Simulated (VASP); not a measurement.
Input of a VASP 6.6.1 run:

INCAR

```
SYSTEM = Si
PREC = Accurate
ENCUT = 400
EDIFF = 1E-6
ISMEAR = -1
SIGMA = 0.218
LREAL = Auto
LASPH = .TRUE.
NELM = 120
ALGO = Normal
ISIF = 2
LWAVE = .FALSE.
LCHARG = .FALSE.
GGA = PE
NBANDS = 56
ISYM = -1
GGA_COMPAT = .FALSE.
```

KPOINTS

```
explicit points
1
Reciprocal
  0.25000000   0.25000000   0.25000000 1
```

Contents of POSCAR:

```
Si
1.0
    7.2812860000      0.0138440000     -0.2431290000
    0.0138440000      7.4715990000     -0.0584000000
   -0.2431290000     -0.0584000000      7.1523540000
Si
20
Direct
    0.0982372993      1.4704944644      0.5153247746
    0.3402081760      0.6435792050      1.0050785377
    0.8972192759      0.0881947887      0.0238561460
    0.2067129251      0.3789426165      0.2195378131
    0.6961982271      0.9171596001      0.6057177958
    1.0466301087      0.7617462761     -0.2235571514
    0.0743270624      0.8840331579      0.1069561994
    0.1553581702      0.8776161088      0.4629352598
   -0.0142080974      0.4240300287      0.8546000314
    0.4816177748      0.4833247102      0.7952729145
   -0.1441529367      0.3303618662      0.2844817767
    0.8030867949      0.1979251981      0.6695487277
    0.3899434744      0.8552619618      0.7892773296
    0.5978368023      0.2233210000     -0.0685545751
    0.8210283891      0.6775511024      0.3329530104
    0.4248274162      0.6274738491      0.4782755912
    0.6641065556      0.7509956135      0.0292459946
    0.5353348992      0.4456521362      0.1958430083
    0.6716961015      0.0616561496      0.2216436044
    0.2463320786      0.1672099863      0.9173491042
```

Potentials or basis: VASP PAW PBE potentials, release 64 (Si).

Run with:

```sh
$ cat potpaw_PBE.64/Si/POTCAR > POTCAR
$ mpirun -np 1 vasp_std > vasp.out
```

Task: What does it give for the pressure?

Result: -1.7 GPa.

Task: What does it give for the largest force?

Result: 4.261 eV/Å.

Stress tensor (GPa, compression positive):
```
-0.36 -1.38  4.09
-1.38 -1.41  1.60
 4.09  1.60 -3.20
```

Caveat: the atoms stand as in a frame of molecular dynamics.

The PBE single point behind this (20 atoms in its input) took 62 s on one MPI rank of Intel Xeon 8259CL. The host was shared with other jobs.
